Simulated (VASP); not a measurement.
# SiGe in VASP: further runs, part 2 of 2

VASP 6.6.1. Earlier steps stand in the parts before.

## Step 4: Single point, PBE+D3(BJ) (layers slid over each other)

The input, INCAR:

```
ALGO = Normal ; DIPOL = 0.5 0.5 0.366
EDIFF = 1E-6 ; ENCUT = 410
GGA = PE ; GGA_COMPAT = F
IDIPOL = 3 ; ISIF = 2
ISMEAR = 0 ; IVDW = 12
LASPH = T ; LCHARG = T
LDIPOL = T ; LELF = T
LREAL = F ; LVACPOTAV = T
LVHAR = T ; LWAVE = F
NBANDS = 26 ; NELM = 120
NELMDL = -8 ; PREC = Accurate
SIGMA = 0.1
```

The input, KPOINTS:

```
k-points
0
Gamma
  9 9 1
```

The input, POSCAR:

```
SiGe
1.0
    3.9206516688      0.0000000000      0.0000000000
   -1.9603258344      3.3953839446      0.0000000000
    0.0000000000      0.0000000000     18.6760188852
Si Ge
2 2
Direct
    0.3333333333      0.6666666667      0.2724354411
    1.0000000000      0.0000000000      0.4913262801
    0.6666666667      0.3333333333      0.2409507094
    0.6666666667      0.3333333333      0.4598415484
```

Potentials or basis: VASP PAW PBE potentials, release 64 (Si, Ge_d).

The run is started by

```sh
> cat potpaw_PBE.64/Si/POTCAR potpaw_PBE.64/Ge_d/POTCAR > POTCAR
> mpirun -np 1 vasp_std > vasp.out
```

OUTCAR:

```text
EDIFF = 1E-6
   ENCUT = 410
   GGA = PE
   ISIF = 2
   ISMEAR = 0
   IVDW = 12
   LASPH = T
   LREAL = F
   NELM = 120
   NELMDL = -8
   PREC = Accurate
 IVDW          = 12

 ion  position               nearest neighbor table
   1  0.333  0.667  0.272-   3 2.34   3 2.34   3 2.34
   2  0.000  0.000  0.491-   4 2.34   4 2.34   4 2.34
   3  0.667  0.333  0.241-   1 2.34   1 2.34   1 2.34
   4  0.667  0.333  0.460-   2 2.34   2 2.34   2 2.34

  LATTYP: Found a hexagonal cell.
 ALAT       =     3.9206516688
 C/A-ratio  =     4.7634986382

  Lattice vectors:

 A1 = (   3.9206516688,   0.0000000000,   0.0000000000)
 A2 = (  -1.9603258344,   3.3953839446,   0.0000000000)
 A3 = (   0.0000000000,   0.0000000000,  18.6760188852)

Analysis of symmetry for initial positions (statically):
=====================================================================
 Subroutine PRICEL returns:
 Original cell was already a primitive cell.

 Routine SETGRP: Setting up the symmetry group for a
 hexagonal supercell.

 Subroutine GETGRP returns: Found  6 space group operations
 (whereof  6 operations were pure point group operations)
 out of a pool of 24 trial point group operations.

The static configuration has the point symmetry C_3v.

Analysis of symmetry for dynamics (positions and initial velocities):
=====================================================================
 Subroutine PRICEL returns:
 Original cell was already a primitive cell.

 Routine SETGRP: Setting up the symmetry group for a
 hexagonal supercell.

 Subroutine GETGRP returns: Found  6 space group operations
 (whereof  6 operations were pure point group operations)
 out of a pool of 24 trial point group operations.

The dynamic configuration has the point symmetry C_3v.

 Subroutine INISYM returns: Found  6 space group operations
 (whereof  6 operations are pure point group operations),
 and found     1 'primitive' translations

----------------------------------------------------------------------------------------

                                     Primitive cell

  volume of cell :     248.6174

  direct lattice vectors                    reciprocal lattice vectors
     3.920651669  0.000000000  0.000000000     0.255059639  0.147258751  0.000000000
    -1.960325834  3.395383945  0.000000000     0.000000000  0.294517503  0.000000000
     0.000000000  0.000000000 18.676018885     0.000000000  0.000000000  0.053544602

  length of vectors
     3.920651669  3.920651669 18.676018885     0.294517503  0.294517503  0.053544602

  position of ions in fractional coordinates (direct lattice)
     0.333333333  0.666666667  0.272435441
     0.000000000  0.000000000  0.491326280
     0.666666667  0.333333333  0.240950709
     0.666666667  0.333333333  0.459841548

  ion indices of the primitive-cell ions
   primitive index   ion index
                 1           1
                 2           2
                 3           3
                 4           4

----------------------------------------------------------------------------------------

 KPOINTS: k-points

Automatic generation of k-mesh.
[... 28 lines left out ...]
  0.111111  0.111111  0.000000      6.000000
  0.222222  0.111111  0.000000     12.000000
  0.333333  0.111111  0.000000     12.000000
  0.444444  0.111111  0.000000      6.000000
  0.222222  0.222222  0.000000      6.000000
  0.333333  0.222222  0.000000     12.000000
  0.333333  0.333333  0.000000      2.000000
   k-points           NKPTS =     12   k-points in BZ     NKDIM =     12   number of bands    NBANDS=     26
   number of dos      NEDOS =    301   number of ions     NIONS =      4
   total plane-waves  NPLWV =  98784
   dimension x,y,z NGX =    28 NGY =   28 NGZ =  126
   dimension x,y,z NGXF=    56 NGYF=   56 NGZF=  252
   ions per type =               2   2
   NGX,Y,Z   is equivalent  to a cutoff of  11.87, 11.87, 11.22 a.u.
   NGXF,Y,Z  is equivalent  to a cutoff of  23.75, 23.75, 22.43 a.u.
 SYSTEM =  unknown system
   PREC   = accura    normal or accurate (medium, high low for compatibility)
   ISTART =      0    job   : 0-new  1-cont  2-samecut
   ICHARG =      2    charge: 1-file 2-atom 10-const
   ISPIN  =      1    spin polarized calculation?
   LNONCOLLINEAR =      F non collinear calculations
   LSORBIT =      F    spin-orbit coupling
   LASPH  =      T    aspherical Exc in radial PAW
   ENCUT  =  410.0 eV  30.13 Ry    5.49 a.u.   6.47  6.47 30.83*2*pi/ulx,y,z
   NELM   =    120;   NELMIN=  2; NELMDL= -8     # of ELM steps
   EDIFF  = 0.1E-05   stopping-criterion for ELM
   LREAL  =      F    real-space projection
   EDIFFG = 0.1E-04   stopping-criterion for IOM
   NSW    =      0    number of steps for IOM
   IBRION =     -1    ionic relax: 0-MD 1-quasi-New 2-CG
   NFREE  =      0    steps in history (QN), initial steepest desc. (CG)
   ISIF   =      2    stress and relaxation
   ISYM   =      2    0-nonsym 1-usesym 2-fastsym
   POTIM  = 0.5000    time-step for ionic-motion
   TEBEG  =    0.0;   TEEND  =   0.0 temperature during run
   PSTRESS=    0.0 pullay stress
   NELECT =      36.0000    total number of electrons
   NUPDOWN=      -1.0000    fix difference up-down
   EMIN   =  10.00;   EMAX   =-10.00  energy-range for DOS
   EFERMI =   0.00;   METHOD = LEGACY
   ISMEAR =     0;   SIGMA  =   0.10  broadening in eV -4-tet -1-fermi 0-gaus
   EFERMI_NEDOS =   21; number of points for ismear=-14 and -15
   IALGO  =     38    algorithm
   IMIX   =      4    mixing-type and parameters
     AMIX     =   0.40;   BMIX     =  1.00
     AMIX_MAG =   1.60;   BMIX_MAG =  1.00
  volume/ion in A,a.u.               =      62.15       419.44
  Fermi-wavevector in a.u.,A,eV,Ry     =   0.859670  1.624541 10.055151  0.739033
  Thomas-Fermi vector in A             =   1.977060
   LORBIT       =      0    0 simple, 1 ext, 2 COOP (PROOUT), +10 PAW based schemes
   GGA     = PE    functional components
   LHFCALC =     F    Hartree Fock is set to
   AEXX    =    0.0000 exact exchange contribution
   IVDW    =    12    specifies the selected vdW correction
   LEPSILON=     F    determine dielectric tensor
   LRPA    =     F    only Hartree local field effects (RPA)
 non-spin polarized calculation
 Gauss-broadening in eV      SIGMA  =   0.10
  energy-cutoff  :      410.00
  volume of cell :      248.62
 maximum number of plane-waves:      4741
 NGX is ok and might be reduce to    28
   NGX = 13   NGY = 13   NGZ = 61

 dipolmoment           0.000000      0.000000     -0.000003 electrons x Angstroem

 number of electron      35.9999995 magnetization

 dipolmoment           0.000000      0.000000      0.020105 electrons x Angstroem

 Free energy of the ion-electron system (eV)
  ---------------------------------------------------
  ext. energy  EPLUGINS =         0.00000000
  ---------------------------------------------------
  free energy    TOTEN  =       -17.60239929 eV

  energy without entropy =      -17.60098297  energy(sigma->0) =      -17.60169113

 E-fermi :  -1.2113     XC(G=0):  -4.2715

 val. band max:       -1.2935804809   @ k =   0.3333   0.3333   0.0000
 cond. band min:      -1.1290588708   @ k =   0.3333   0.3333   0.0000
 fundamental gap:      0.1645216101
 Fermi energy:        -1.2113182628

 k-point     1 :       0.0000    0.0000    0.0000
  band No.  band energies     occupation
      1     -25.6538      2.00000
      2     -25.6201      2.00000
      3     -25.6201      2.00000
      4     -25.5715      2.00000
      5     -25.5715      2.00000
      6     -25.5522      2.00000
[... 337 lines left out ...]
     25       5.2390      0.00000
     26       5.2534      0.00000

------------------------ aborting loop because EDIFF is reached ----------------------------------------

 Edisp (eV)   -0.94706

 E8    (eV) :    -0.4208

  FORCE on cell =-STRESS in cart. coord.  units (eV):
  Direction    XX          YY          ZZ          XY          YZ          ZX
  --------------------------------------------------------------------------------------
  -------------------------------------------------------------------------------------
  Total      -0.26152    -0.26152    -0.96536     0.00000     0.00000     0.00000
  in kB      -1.68530    -1.68530    -6.22109     0.00000     0.00000     0.00000
  external pressure =       -3.20 kB  Pullay stress =        0.00 kB

 VOLUME and BASIS-vectors are now :
 -----------------------------------------------------------------------------
  energy-cutoff  :      410.00
  volume of cell :      248.62
      direct lattice vectors                 reciprocal lattice vectors
     3.920651669  0.000000000  0.000000000     0.255059639  0.147258751  0.000000000
    -1.960325834  3.395383945  0.000000000     0.000000000  0.294517503  0.000000000
     0.000000000  0.000000000 18.676018885     0.000000000  0.000000000  0.053544602

 POSITION                                       TOTAL-FORCE (eV/Angst)
 -----------------------------------------------------------------------------------
     -0.00000      2.26359      5.08801        -0.000000      0.000000      0.180740
      0.00000      0.00000      9.17602        -0.000000      0.000000      0.002471
      1.96033      1.13179      4.50000        -0.000000     -0.000000      0.050933
      1.96033      1.13179      8.58801         0.000000      0.000000     -0.234144
 -----------------------------------------------------------------------------------
    total drift:                               -0.000002      0.000001      0.002458

  FREE ENERGIE OF THE ION-ELECTRON SYSTEM (eV)
  ---------------------------------------------------
  free  energy   TOTEN  =       -18.5494601868 eV

  energy  without entropy=      -18.5480438637  energy(sigma->0) =      -18.54875203

 vacuum level on the upper side and lower side of the slab         3.527         3.254
```

It took 2.8 min on 1 thread of Intel Xeon 8481C, shared host; peak memory 0.32 GiB.

What came out:

| Item | Value |
| --- | --- |
| Free energy | -18.5495 eV |
| Largest force | 0.234 eV/Å |
| Band gap on the k mesh | 0.16 eV |
| Dispersion energy per atom | -0.237 eV |

Forces in eV/Å, atoms in the order of the input:
```
Si   0.000  0.000  0.181
Si   0.000  0.000  0.002
Ge   0.000  0.000  0.051
Ge   0.000  0.000 -0.234
```

Caveat: the cell differs from its parent crystal (layers slid over each other); semilocal functionals underestimate gaps, and a narrow one can read as zero.

## Step 5: Single point, PBE+D3(BJ) (layers slid over each other)

The input, INCAR:

```
PREC = Accurate ; ENCUT = 410
EDIFF = 1E-6 ; ISMEAR = 0
SIGMA = 0.1 ; LREAL = False
LASPH = True ; NELM = 120
ALGO = Normal ; ISIF = 2
LWAVE = False ; LCHARG = False
LDIPOL = True ; IDIPOL = 3
DIPOL = 0.5 0.5 0.366 ; GGA = PE
IVDW = 12 ; NBANDS = 26
GGA_COMPAT = False ; NELMDL = -8
```

The input, KPOINTS:

```
regular mesh
0
Gamma
  9 9 1
```

The input, POSCAR:

```
SiGe
1.0
    3.9206516688      0.0000000000      0.0000000000
   -1.9603258344      3.3953839446      0.0000000000
    0.0000000000      0.0000000000     18.6760188852
Si Ge
2 2
Direct
    0.3333333333      0.6666666667      0.2724354411
    1.3333333333     -0.3333333333      0.4913262801
    0.6666666667      0.3333333333      0.2409507094
    1.0000000000      0.0000000000      0.4598415484
```

The run is started by

```sh
> cat potpaw_PBE.64/Si/POTCAR potpaw_PBE.64/Ge_d/POTCAR > POTCAR
> mpirun -np 1 vasp_std > vasp.out
```

Wall time 89 s (1 thread of Intel Xeon 8481C, shared host); peak memory 0.32 GiB.

Results (log left out):

| Quantity | Value |
| --- | --- |
| Free energy | -18.5543 eV |
| Largest force | 0.258 eV/Å |
| Band gap on the k mesh | 0.12 eV |
| Dispersion energy per atom | -0.237 eV |

Forces in eV/Å, atoms in the order of the input:
```
Si   0.000  0.000  0.258
Si   0.000  0.000 -0.074
Ge   0.000  0.000 -0.016
Ge   0.000  0.000 -0.167
```

Levels at points of the mesh, in eV from the valence-band top:
```tsv
k point	band 16	band 17	band 18	band 19	band 20	band 21
(0.00, 0.00, 0.00)	-0.74	-0.65	-0.65	1.28	1.44	2.34
```

Caveat: the cell differs from its parent crystal (layers slid over each other); semilocal functionals underestimate gaps, and a narrow one can read as zero.

## Step 6: Single point, PBE+D3(BJ) (layers slid over each other)

The input, INCAR:

```
ALGO     = Normal         # electronic algorithm
DIPOL    = 0.5 0.5 0.398
EDIFF    = 1E-6           # SCF threshold, eV
ENCUT    = 410            # plane-wave cutoff, eV
GGA      = PE             # functional
GGA_COMPAT= False        
IDIPOL   = 3            
ISIF     = 2              # what is computed and relaxed
ISMEAR   = 0              # smearing method
IVDW     = 12             # dispersion correction
LASPH    = True           # aspherical terms in the spheres
LCHARG   = False          # write CHGCAR
LDIPOL   = True         
LREAL    = False          # projectors in reciprocal space
LWAVE    = False          # write WAVECAR
NBANDS   = 26             # bands
NELM     = 120            # most SCF steps
NELMDL   = -8           
PREC     = Accurate       # precision mode
SIGMA    = 0.1            # smearing width, eV
```

The input, KPOINTS:

```
k-points
0
Gamma
  9 9 1
```

The input, POSCAR:

```
SiGe
1.0
    3.9206516688      0.0000000000      0.0000000000
   -1.9603258344      3.3953839446      0.0000000000
    0.0000000000      0.0000000000     18.6760188852
Si Ge
2 2
Direct
    0.3333333333      0.6666666667      0.2724354411
    1.3333333333     -0.3333333333      0.5555798026
    0.6666666667      0.3333333333      0.2409507094
    1.0000000000      0.0000000000      0.5240950709
```

Potentials or basis: VASP PAW PBE potentials, release 64 (Si, Ge_d).

The run is started by

```sh
> cat potpaw_PBE.64/Si/POTCAR potpaw_PBE.64/Ge_d/POTCAR > POTCAR
> mpirun -np 1 vasp_std > vasp.out
```

OUTCAR:

```text
EDIFF = 1E-6
   ENCUT = 410
   GGA = PE
   ISIF = 2
   ISMEAR = 0
   IVDW = 12
   LASPH = True
   LREAL = False
   NELM = 120
   NELMDL = -8
   PREC = Accurate
 IVDW          = 12

 ion  position               nearest neighbor table
   1  0.333  0.667  0.272-   3 2.34   3 2.34   3 2.34
   2  0.333  0.667  0.556-   4 2.34   4 2.34   4 2.34
   3  0.667  0.333  0.241-   1 2.34   1 2.34   1 2.34
   4  0.000  0.000  0.524-   2 2.34   2 2.34   2 2.34

  LATTYP: Found a hexagonal cell.
 ALAT       =     3.9206516688
 C/A-ratio  =     4.7634986382

  Lattice vectors:

 A1 = (   3.9206516688,   0.0000000000,   0.0000000000)
 A2 = (  -1.9603258344,   3.3953839446,   0.0000000000)
 A3 = (   0.0000000000,   0.0000000000,  18.6760188852)

Analysis of symmetry for initial positions (statically):
=====================================================================
 Subroutine PRICEL returns:
 Original cell was already a primitive cell.

 Routine SETGRP: Setting up the symmetry group for a
 hexagonal supercell.

 Subroutine GETGRP returns: Found  6 space group operations
[... 165 lines left out ...]
 fundamental gap:      0.1278441304
 Fermi energy:        -1.1534281656

 k-point     1 :       0.0000    0.0000    0.0000
  band No.  band energies     occupation
      1     -25.5477      2.00000
      2     -25.5440      2.00000
      3     -25.5155      2.00000
      4     -25.5155      2.00000
      5     -25.5122      2.00000
      6     -25.5122      2.00000
[... 337 lines left out ...]
     25       5.1926      0.00000
     26       5.4133      0.00000

------------------------ aborting loop because EDIFF is reached ----------------------------------------

 vacuum level on the upper side and lower side of the slab       (xc-potential included)        -0.130        -0.197

 Edisp (eV)   -0.80075

 E8    (eV) :    -0.3523

  FORCE on cell =-STRESS in cart. coord.  units (eV):
  Direction    XX          YY          ZZ          XY          YZ          ZX
  --------------------------------------------------------------------------------------
  -------------------------------------------------------------------------------------
  Total      -0.24303    -0.24303    -0.66880    -0.00000     0.00000     0.00000
  in kB      -1.56619    -1.56619    -4.31000    -0.00000     0.00000     0.00000
  external pressure =       -2.48 kB  Pullay stress =        0.00 kB

 VOLUME and BASIS-vectors are now :
 -----------------------------------------------------------------------------
  energy-cutoff  :      410.00
  volume of cell :      248.62
      direct lattice vectors                 reciprocal lattice vectors
     3.920651669  0.000000000  0.000000000     0.255059639  0.147258751  0.000000000
    -1.960325834  3.395383945  0.000000000     0.000000000  0.294517503  0.000000000
     0.000000000  0.000000000 18.676018885     0.000000000  0.000000000  0.053544602

 POSITION                                       TOTAL-FORCE (eV/Angst)
 -----------------------------------------------------------------------------------
     -0.00000      2.26359      5.08801         0.000000      0.000000      0.070544
     -0.00000      2.26359     10.37602         0.000000     -0.000000     -0.042534
      1.96033      1.13179      4.50000        -0.000000     -0.000000      0.035462
      0.00000      0.00000      9.78801         0.000000     -0.000000     -0.063472
 -----------------------------------------------------------------------------------
    total drift:                               -0.000001      0.000000      0.000237

  FREE ENERGIE OF THE ION-ELECTRON SYSTEM (eV)
  ---------------------------------------------------
  free  energy   TOTEN  =       -18.3450119133 eV

  energy  without entropy=      -18.3416204260  energy(sigma->0) =      -18.34331617

 vacuum level on the upper side and lower side of the slab         3.308         3.252
```

OSZICAR:

```text
N       E                     dE             d eps       ncg     rms          rms(c)
DAV:   1     0.225480409396E+03    0.22548E+03   -0.15850E+04   734   0.155E+03
DAV:   2     0.135618008817E+02   -0.21192E+03   -0.20547E+03   706   0.361E+02
DAV:   3    -0.167327736518E+02   -0.30295E+02   -0.30140E+02   910   0.128E+02
[... 15 lines left out ...]
DAV:  19    -0.175441335148E+02   -0.98335E-04   -0.28131E-06   612   0.880E-03    0.242E-03
DAV:  20    -0.175442388651E+02   -0.10535E-03   -0.42213E-06   532   0.530E-03    0.107E-03
DAV:  21    -0.175442532230E+02   -0.14358E-04   -0.35739E-07   566   0.237E-03    0.602E-04
DAV:  22    -0.175442632523E+02   -0.10029E-04   -0.57569E-07   526   0.203E-03    0.265E-04
DAV:  23    -0.175442635619E+02   -0.30966E-06   -0.16491E-08   554   0.880E-04
   1 F= -.18345012E+02 E0= -.18343316E+02  d E =-.339149E-02
```

stdout:

```text
POSCAR found type information on POSCAR SiGe
 POSCAR found :  2 types and       4 ions
 scaLAPACK will be used
 LDA part: xc-table for (Slater+PW92), standard interpolation
 POSCAR, INCAR and KPOINTS ok, starting setup
 FFT: planning ... GRIDC
 FFT: planning ... GRID_SOFT
 FFT: planning ... GRID
 WAVECAR not read
 entering main loop
```

Run time: 1.8 min. Hardware: 1 thread of Intel Xeon 8481C, shared host; peak memory 0.32 GiB.

Results:

- Free energy: -18.3450 eV
- Largest force: 0.071 eV/Å
- Band gap on the k mesh: zero (filled and empty bands touch)
- Dispersion energy per atom: -0.200 eV

Forces on the atoms (eV/Å):
```
Si   0.000  0.000  0.071
Si   0.000  0.000 -0.043
Ge   0.000  0.000  0.035
Ge   0.000  0.000 -0.063
```

Caveat: the cell differs from its parent crystal (layers slid over each other).

## Step 7: The runs side by side

| cell | gap on the mesh (eV) | largest force (eV/Å) |
| --- | --- | --- |
| as given, atomic positions A | 0.03 | 0.07 |
| as given, atomic positions B | 0.24 | 0.11 |
| as given, atomic positions C | 0.16 | 0.23 |
| as given, atomic positions D | 0.12 | 0.26 |
| as given, atomic positions E | none | 0.07 |

Alike in all rows: task single point; level PBE+D3(BJ); potentials or basis VASP PAW PBE potentials, release 64 (Si, Ge_d); no spin polarisation; k mesh 9 × 9 × 1; cutoff (eV) 410; smearing gaussian 0.1 eV.

Caveats: semilocal functionals underestimate gaps, and a narrow one can read as zero (at least some runs).

Total energies depend on the potentials used, so only differences within one code and one set of settings carry meaning.

The gap in the log of VASP goes by the Fermi energy; the results here count the filled bands.